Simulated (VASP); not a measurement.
# WSeS (v_hb.b) in VASP: single point with PBEsol+D3(BJ)

Aim: the single point of WSeS (v_hb.b) with PBEsol+D3(BJ).

Program: VASP 6.6.1. These are calculated values, not measurements. Logs are shortened: lines on timing, memory, paths and dates and some standing lists are left out, and cuts for length are marked.

**1. The cell of the first run**

The cell holds a slab with vacuum, 3 atoms: a = 3.181 Å, b = 3.181 Å, c = 24.600 Å, α = 90.00°, β = 90.00°, γ = 120.00°.

**2. Single point, PBEsol+D3(BJ)**

Input file INCAR:

```
  ALGO = Normal
  DIPOL = 0.5 0.5 0.623
  EDIFF = 1E-6
  ENCUT = 400
  GGA = PS
  GGA_COMPAT = False
  IDIPOL = 3
  ISIF = 2
  ISMEAR = 0
  IVDW = 12
  LASPH = True
  LCHARG = False
  LDIPOL = True
  LREAL = False
  LWAVE = False
  NBANDS = 20
  NELM = 120
  NELMDL = -8
  PREC = Accurate
  SIGMA = 0.04
```

Input file KPOINTS:

```
k-points
0
Gamma
  12 12 1
```

Input file POSCAR:

```
WSeS
1.0
    3.1813366854      0.0000000000      0.0000000000
   -1.5906683427      2.7551183875      0.0000000000
    0.0000000000      0.0000000000     24.6000000000
S W Se
1 1 1
Direct
    0.0000000000      0.0000000000      0.5577431944
    0.3333333333      0.6666666667      0.6201425059
    0.0000000000      0.0000000000      0.6897745053
```

Potentials or basis: VASP PAW PBE potentials, release 64 (S, W_sv, Se).

Command:

```
$ cat potpaw_PBE.64/S/POTCAR potpaw_PBE.64/W_sv/POTCAR potpaw_PBE.64/Se/POTCAR > POTCAR
$ mpirun -np 1 vasp_std > vasp.out
```

OUTCAR:

```text
EDIFF = 1E-6
   ENCUT = 400
   GGA = PS
   ISIF = 2
   ISMEAR = 0
   IVDW = 12
   LASPH = True
   LREAL = False
   NELM = 120
   NELMDL = -8
   PREC = Accurate
 IVDW          = 12

 ion  position               nearest neighbor table
   1  0.000  0.000  0.558-   2 2.39   2 2.39   2 2.39
   2  0.333  0.667  0.620-   1 2.39   1 2.39   1 2.39   3 2.51   3 2.51   3 2.51
   3  0.000  0.000  0.690-   2 2.51   2 2.51   2 2.51

  LATTYP: Found a hexagonal cell.
 ALAT       =     3.1813366854
 C/A-ratio  =     7.7325987258

  Lattice vectors:

 A1 = (   3.1813366854,   0.0000000000,   0.0000000000)
 A2 = (  -1.5906683427,   2.7551183875,   0.0000000000)
 A3 = (   0.0000000000,   0.0000000000,  24.6000000000)

Analysis of symmetry for initial positions (statically):
=====================================================================
 Subroutine PRICEL returns:
 Original cell was already a primitive cell.

 Routine SETGRP: Setting up the symmetry group for a
 hexagonal supercell.

 Subroutine GETGRP returns: Found  6 space group operations
 (whereof  6 operations were pure point group operations)
 out of a pool of 24 trial point group operations.

The static configuration has the point symmetry C_3v.

Analysis of symmetry for dynamics (positions and initial velocities):
=====================================================================
 Subroutine PRICEL returns:
 Original cell was already a primitive cell.

 Routine SETGRP: Setting up the symmetry group for a
 hexagonal supercell.

 Subroutine GETGRP returns: Found  6 space group operations
 (whereof  6 operations were pure point group operations)
 out of a pool of 24 trial point group operations.

The dynamic configuration has the point symmetry C_3v.

 Subroutine INISYM returns: Found  6 space group operations
 (whereof  6 operations are pure point group operations),
 and found     1 'primitive' translations

----------------------------------------------------------------------------------------

                                     Primitive cell

  volume of cell :     215.6180

  direct lattice vectors                    reciprocal lattice vectors
     3.181336685  0.000000000  0.000000000     0.314333282  0.181480405  0.000000000
    -1.590668343  2.755118388  0.000000000     0.000000000  0.362960809  0.000000000
     0.000000000  0.000000000 24.600000000     0.000000000  0.000000000  0.040650407

  length of vectors
     3.181336685  3.181336685 24.600000000     0.362960809  0.362960809  0.040650407

  position of ions in fractional coordinates (direct lattice)
     0.000000000  0.000000000  0.557743194
     0.333333333  0.666666667  0.620142506
     0.000000000  0.000000000  0.689774505

  ion indices of the primitive-cell ions
   primitive index   ion index
                 1           1
                 2           2
                 3           3

----------------------------------------------------------------------------------------

 KPOINTS: k-points

Automatic generation of k-mesh.
 Grid dimensions read from file:
 generate k-points for:   12   12    1

 Generating k-lattice:

  Cartesian coordinates                     Fractional coordinates (reciprocal lattice)
     0.026194440  0.015123367  0.000000000     0.083333333  0.000000000  0.000000000
     0.000000000  0.030246734  0.000000000     0.000000000  0.083333333  0.000000000
     0.000000000  0.000000000  0.040650407     0.000000000  0.000000000  1.000000000

  Length of vectors
     0.030246734  0.030246734  0.040650407

  Shift w.r.t. Gamma in fractional coordinates (k-lattice)
     0.000000000  0.000000000  0.000000000

 Subroutine IBZKPT returns following result:
 ===========================================

 Found     19 irreducible k-points:

 Following reciprocal coordinates:
            Coordinates               Weight
  0.000000  0.000000  0.000000      1.000000
  0.083333  0.000000  0.000000      6.000000
  0.166667  0.000000  0.000000      6.000000
  0.250000  0.000000  0.000000      6.000000
  0.333333 -0.000000  0.000000      6.000000
  0.416667  0.000000  0.000000      6.000000
[... 11 lines left out ...]
  0.333333  0.250000  0.000000     12.000000
  0.333333  0.333333  0.000000      2.000000
   k-points           NKPTS =     19   k-points in BZ     NKDIM =     19   number of bands    NBANDS=     20
   number of dos      NEDOS =    301   number of ions     NIONS =      3
   total plane-waves  NPLWV =  92160
   dimension x,y,z NGX =    24 NGY =   24 NGZ =  160
   dimension x,y,z NGXF=    48 NGYF=   48 NGZF=  320
   ions per type =               1   1   1
   NGX,Y,Z   is equivalent  to a cutoff of  12.54, 12.54, 10.81 a.u.
   NGXF,Y,Z  is equivalent  to a cutoff of  25.08, 25.08, 21.63 a.u.
 SYSTEM =  unknown system
   PREC   = accura    normal or accurate (medium, high low for compatibility)
   ISTART =      0    job   : 0-new  1-cont  2-samecut
   ICHARG =      2    charge: 1-file 2-atom 10-const
   ISPIN  =      1    spin polarized calculation?
   LNONCOLLINEAR =      F non collinear calculations
   LSORBIT =      F    spin-orbit coupling
   LASPH  =      T    aspherical Exc in radial PAW
   ENCUT  =  400.0 eV  29.40 Ry    5.42 a.u.   5.19  5.19 40.12*2*pi/ulx,y,z
   NELM   =    120;   NELMIN=  2; NELMDL= -8     # of ELM steps
   EDIFF  = 0.1E-05   stopping-criterion for ELM
   LREAL  =      F    real-space projection
   EDIFFG = 0.1E-04   stopping-criterion for IOM
   NSW    =      0    number of steps for IOM
   IBRION =     -1    ionic relax: 0-MD 1-quasi-New 2-CG
   NFREE  =      0    steps in history (QN), initial steepest desc. (CG)
   ISIF   =      2    stress and relaxation
   ISYM   =      2    0-nonsym 1-usesym 2-fastsym
   POTIM  = 0.5000    time-step for ionic-motion
   TEBEG  =    0.0;   TEEND  =   0.0 temperature during run
   PSTRESS=    0.0 pullay stress
   NELECT =      26.0000    total number of electrons
   NUPDOWN=      -1.0000    fix difference up-down
   EMIN   =  10.00;   EMAX   =-10.00  energy-range for DOS
   EFERMI =   0.00;   METHOD = LEGACY
   ISMEAR =     0;   SIGMA  =   0.04  broadening in eV -4-tet -1-fermi 0-gaus
   EFERMI_NEDOS =   21; number of points for ismear=-14 and -15
   IALGO  =     38    algorithm
   IMIX   =      4    mixing-type and parameters
     AMIX     =   0.40;   BMIX     =  1.00
     AMIX_MAG =   1.60;   BMIX_MAG =  1.00
  volume/ion in A,a.u.               =      71.87       485.02
  Fermi-wavevector in a.u.,A,eV,Ry     =   0.808793  1.528398  8.900208  0.654147
  Thomas-Fermi vector in A             =   1.917665
   LORBIT       =      0    0 simple, 1 ext, 2 COOP (PROOUT), +10 PAW based schemes
   GGA     = PS    functional components
   LHFCALC =     F    Hartree Fock is set to
   AEXX    =    0.0000 exact exchange contribution
   IVDW    =    12    specifies the selected vdW correction
   LEPSILON=     F    determine dielectric tensor
   LRPA    =     F    only Hartree local field effects (RPA)
 non-spin polarized calculation
 Gauss-broadening in eV      SIGMA  =   0.04
  energy-cutoff  :      400.00
  volume of cell :      215.62
 maximum number of plane-waves:      3937
 NGX is ok and might be reduce to    24
   NGX = 11   NGY = 11   NGZ = 81

 dipolmoment           0.000000      0.000000      0.000020 electrons x Angstroem

 number of electron      25.9999999 magnetization

 dipolmoment           0.000000      0.000000     -0.033293 electrons x Angstroem

 Free energy of the ion-electron system (eV)
  ---------------------------------------------------
  ext. energy  EPLUGINS =         0.00000000
  ---------------------------------------------------
  free energy    TOTEN  =       -24.20469312 eV

  energy without entropy =      -24.20469312  energy(sigma->0) =      -24.20469312

 E-fermi :  -2.0245     XC(G=0):  -3.2676

 val. band max:       -2.3497224582   @ k =   0.3333   0.3333   0.0000
 cond. band min:      -0.5465023019   @ k =   0.1667   0.1667   0.0000
 fundamental gap:      1.8032201563
 Fermi energy:        -2.0244902582

 k-point     1 :       0.0000    0.0000    0.0000
  band No.  band energies     occupation
      1     -76.2024      2.00000
      2     -40.4989      2.00000
      3     -40.2957      2.00000
      4     -40.2957      2.00000
      5     -17.3663      2.00000
      6     -15.7835      2.00000
[... 12 lines left out ...]
     19       2.9518      0.00000
     20       3.0949      0.00000

 k-point     2 :       0.0833    0.0000    0.0000
  band No.  band energies     occupation
      1     -76.2013      2.00000
      2     -40.4946      2.00000
      3     -40.3189      2.00000
      4     -40.3011      2.00000
      5     -17.2482      2.00000
      6     -15.7297      2.00000
[... 12 lines left out ...]
     19       3.2053      0.00000
     20       3.2417      0.00000

 k-point     3 :       0.1667    0.0000    0.0000
  band No.  band energies     occupation
      1     -76.1982      2.00000
      2     -40.4828      2.00000
      3     -40.3817      2.00000
      4     -40.3158      2.00000
      5     -16.9098      2.00000
      6     -15.5767      2.00000
[... 12 lines left out ...]
     19       3.6332      0.00000
     20       3.6826      0.00000

 k-point     4 :       0.2500    0.0000    0.0000
  band No.  band energies     occupation
      1     -76.1939      2.00000
      2     -40.4676      2.00000
      3     -40.4656      2.00000
      4     -40.3357      2.00000
      5     -16.3998      2.00000
      6     -15.3505      2.00000
[... 314 lines left out ...]
 k-point    18 :       0.3333    0.2500    0.0000
  band No.  band energies     occupation
      1     -76.1838      2.00000
      2     -40.5743      2.00000
      3     -40.4732      2.00000
      4     -40.4284      2.00000
      5     -14.8478      2.00000
      6     -14.6569      2.00000
[... 12 lines left out ...]
     19       5.2484      0.00000
     20       6.5578      0.00000

 k-point    19 :       0.3333    0.3333    0.0000
  band No.  band energies     occupation
      1     -76.1832      2.00000
      2     -40.5475      2.00000
      3     -40.5141      2.00000
      4     -40.4263      2.00000
      5     -14.7491      2.00000
      6     -14.5986      2.00000
[... 12 lines left out ...]
     19       4.6321      0.00000
     20       6.8403      0.00000

------------------------ aborting loop because EDIFF is reached ----------------------------------------

 vacuum level on the upper side and lower side of the slab       (xc-potential included)        -0.346         0.327

 Edisp (eV)   -0.81773

 E8    (eV) :    -0.5613

  FORCE on cell =-STRESS in cart. coord.  units (eV):
  Direction    XX          YY          ZZ          XY          YZ          ZX
  --------------------------------------------------------------------------------------
  -------------------------------------------------------------------------------------
  Total       0.14606     0.14606     0.27661    -0.00000     0.00000     0.00000
  in kB       1.08532     1.08532     2.05538    -0.00000     0.00000     0.00000
  external pressure =        1.41 kB  Pullay stress =        0.00 kB

 VOLUME and BASIS-vectors are now :
 -----------------------------------------------------------------------------
  energy-cutoff  :      400.00
  volume of cell :      215.62
      direct lattice vectors                 reciprocal lattice vectors
     3.181336685  0.000000000  0.000000000     0.314333282  0.181480405  0.000000000
    -1.590668343  2.755118388  0.000000000     0.000000000  0.362960809  0.000000000
     0.000000000  0.000000000 24.600000000     0.000000000  0.000000000  0.040650407

 POSITION                                       TOTAL-FORCE (eV/Angst)
 -----------------------------------------------------------------------------------
      0.00000      0.00000     13.72048        -0.000000      0.000000     -0.118168
     -0.00000      1.83675     15.25551         0.000000      0.000000      0.045211
      0.00000      0.00000     16.96845        -0.000000     -0.000000      0.072957
 -----------------------------------------------------------------------------------
    total drift:                                0.000000     -0.000000     -0.000073

  FREE ENERGIE OF THE ION-ELECTRON SYSTEM (eV)
  ---------------------------------------------------
  free  energy   TOTEN  =       -25.0224258750 eV

  energy  without entropy=      -25.0224258750  energy(sigma->0) =      -25.02242587

 vacuum level on the upper side and lower side of the slab         2.661         3.360
```

Run time: 83 s. Hardware: 1 thread of AMD EPYC 9R45 (Zen 5), shared host; peak memory 0.29 GiB.

What came out:

- Free energy: -25.0224 eV
- Largest force: 0.118 eV/Å
- Band gap on the k mesh: 1.80 eV, indirect (least direct gap 1.94 eV)
- Dispersion energy per atom: -0.273 eV

Forces in eV/Å, atoms in the order of the input:
```
S    0.000  0.000 -0.118
W    0.000  0.000  0.045
Se   0.000  0.000  0.073
```

Caveat: the PAW data sets were made with another functional, which shifts forces and pressure a little; spin-orbit coupling is left out, which moves the levels of the heavy elements.
